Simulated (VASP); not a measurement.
The system is CsN.

```xyz
4
Lattice="4.7500 0.0000 0.0000 -2.3750 4.1136 0.0000 0.0000 0.0000 7.7568" Properties=species:S:1:pos:R:3 pbc="T T T"
Cs    0.0000    2.7424    0.0000
Cs    2.3750    1.3712    3.8784
N     0.0000    2.7424    2.9088
N     2.3750    1.3712    6.7872
```

* Program: VASP 6.6.1
* Task: relaxation of cell and atoms
* Functional: PBEsol
* Potentials or basis: VASP PAW PBE potentials, release 64 (Cs_sv, N)
* Cutoff: 600 eV
* k mesh: 5 × 5 × 3
* Occupations: fermi-dirac, width 0.01 eV
* Spin: no spin polarisation

At the start: pressure -1.9 GPa; volume 37.89 Å³/atom.

Problem. Where does the relaxation end?

Solution. Over 11 steps the energy falls by 62.1 meV/atom and the volume is 30.72 Å³/atom (-18.9 %); space group P6_3mc (No. 186, to 0.1 Å) before and after.

Step by step:
| step | energy change (eV) | largest force (eV/Å) | pressure (GPa) | volume (Å³) |
| --- | --- | --- | --- | --- |
| 1 | 0.0000 | 0.1499 | -1.94 | 151.56 |
| 2 | -0.1134 | 0.1635 | -1.55 | 141.73 |
| 3 | -0.2205 | 0.1574 | -0.32 | 126.21 |
| 4 | -0.2240 | 0.1451 | 0.22 | 122.01 |
| 5 | -0.2245 | 0.1487 | 0.08 | 123.04 |
| 6 | -0.2300 | 0.1151 | 0.07 | 123.04 |
| 7 | -0.2385 | 0.0058 | 0.05 | 123.04 |
| 8 | -0.2431 | 0.0124 | -0.01 | 123.28 |
| 9 | -0.2475 | 0.0379 | -0.16 | 123.83 |
| 10 | -0.2475 | 0.0354 | -0.14 | 123.78 |
| 11 | -0.2485 | 0.0027 | -0.03 | 122.87 |

Final structure:
```yaml
crystal:
  lattice:
    - [4.38471, 0.00000, 0.00000]
    - [-2.19235, 3.79727, 0.00000]
    - [0.00000, 0.00000, 7.37946]
  atoms:
    - { symbol: Cs, position: [0.33333, 0.66667, 0.01215] }
    - { symbol: Cs, position: [0.66667, 0.33333, 0.51215] }
    - { symbol: N, position: [0.33333, 0.66667, 0.36285] }
    - { symbol: N, position: [0.66667, 0.33333, 0.86285] }
```

Caveat: the volume moved by over 15 % at a fixed basis, so the end points are rough; the PAW data sets were made with another functional, which shifts forces and pressure a little.

Cost: the PBEsol cell relaxation behind this (4 atoms in its input) took 3.4 min (wall time) on one MPI rank of Intel Xeon 8481C. The command was `mpirun -np 1 vasp_std > vasp.out`. The host was shared with other jobs.
